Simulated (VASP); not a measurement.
Here is a VASP 6.6.1 calculation.

The input INCAR:

```
PREC = Accurate
ENCUT = 520
EDIFF = 1E-6
ISMEAR = -1
SIGMA = 0.01
LREAL = F
LASPH = T
NELM = 120
ALGO = Normal
ISIF = 2
LWAVE = F
LCHARG = T
GGA = PE
LELF = T
LVHAR = T
NELECT = 196.0
NBANDS = 116
GGA_COMPAT = F
```

The input KPOINTS:

```
Automatic mesh
0
Gamma
  1 1 1
  0.25 0.25 0.25
```

Contents of POSCAR:

```
Sn7HO16
1.0
    4.8274600300      4.8274600300      0.0000000000
   -4.8274600300      4.8274600300      0.0000000000
    0.0000000000      0.0000000000      6.4759066800
Sn O H
7 16 1
Direct
    0.0029899367      0.4990324098      0.2503710829
    0.4984898970     -0.0037917475      0.2487400256
   -0.0000761686     -0.0015498046     -0.0009987973
    0.5031940405      0.4999962346     -0.0023751741
    0.0066522578      0.4990091775      0.7466672593
    0.4987419107     -0.0040666473      0.7495736069
   -0.0005046999     -0.0004451553      0.4988721771
   -0.0068244257      0.8059958852      0.2498417653
    0.4993032936      0.2939620322      0.2294059520
    0.0032764551      0.1915249834      0.2487132247
    0.5218061236      0.6995423111      0.2343307533
    0.2998195977     -0.0120489240     -0.0014354735
    0.8143184426      0.4909379352     -0.0019506104
    0.1946094290      0.5072866722     -0.0008128842
    0.6987251746      0.0043591180     -0.0000982818
   -0.0066649200      0.8061623382      0.7484350362
    0.4936738922      0.2931555233      0.7671728482
    0.0028372945      0.1916314774      0.7487409895
    0.5145261208      0.6990048538      0.7606069823
    0.3041411414     -0.0066143558      0.4984667552
    0.7994249231      0.4874797376      0.5006053803
    0.1829993339      0.5035711595      0.4968229370
    0.6945043999      0.0016243104      0.4995061563
    0.6659779612      0.5418563256      0.5010121751
```

Potentials or basis: VASP PAW PBE potentials, release 64 (Sn_d, O, H).

Command:

```console
$ cat potpaw_PBE.64/Sn_d/POTCAR potpaw_PBE.64/O/POTCAR potpaw_PBE.64/H/POTCAR > POTCAR
$ mpirun -np 1 vasp_std > vasp.out
```

**Question.** What does it give for the largest force?

**Answer.** 0.130 eV/Å.

Forces on the atoms (eV/Å):
```
Sn  -0.002 -0.022 -0.005
Sn  -0.009  0.010  0.007
Sn  -0.016 -0.007 -0.006
Sn  -0.017  0.006  0.034
Sn  -0.026 -0.030  0.013
Sn   0.005 -0.012 -0.017
Sn   0.005  0.008  0.007
O    0.010 -0.006 -0.019
O   -0.018  0.012 -0.011
O   -0.033  0.022  0.011
O   -0.010 -0.075  0.027
O   -0.006  0.009  0.062
O   -0.056  0.019 -0.049
O    0.042  0.006  0.027
O    0.034 -0.015 -0.073
O    0.026 -0.030 -0.018
O   -0.010  0.071  0.010
O   -0.010  0.023  0.012
O    0.052 -0.005 -0.016
O   -0.003 -0.023  0.009
O    0.005  0.035 -0.044
O    0.114  0.033  0.052
O   -0.006  0.021 -0.018
H   -0.073 -0.049  0.005
```

Caveat: the cell carries a net charge on a neutralising background, which shifts energy and pressure.

Run time: the PBE single point behind this (24 atoms in its input) needed 7.6 min on one MPI rank of Intel Xeon 8481C. The host was shared with other jobs, which can slow a run.
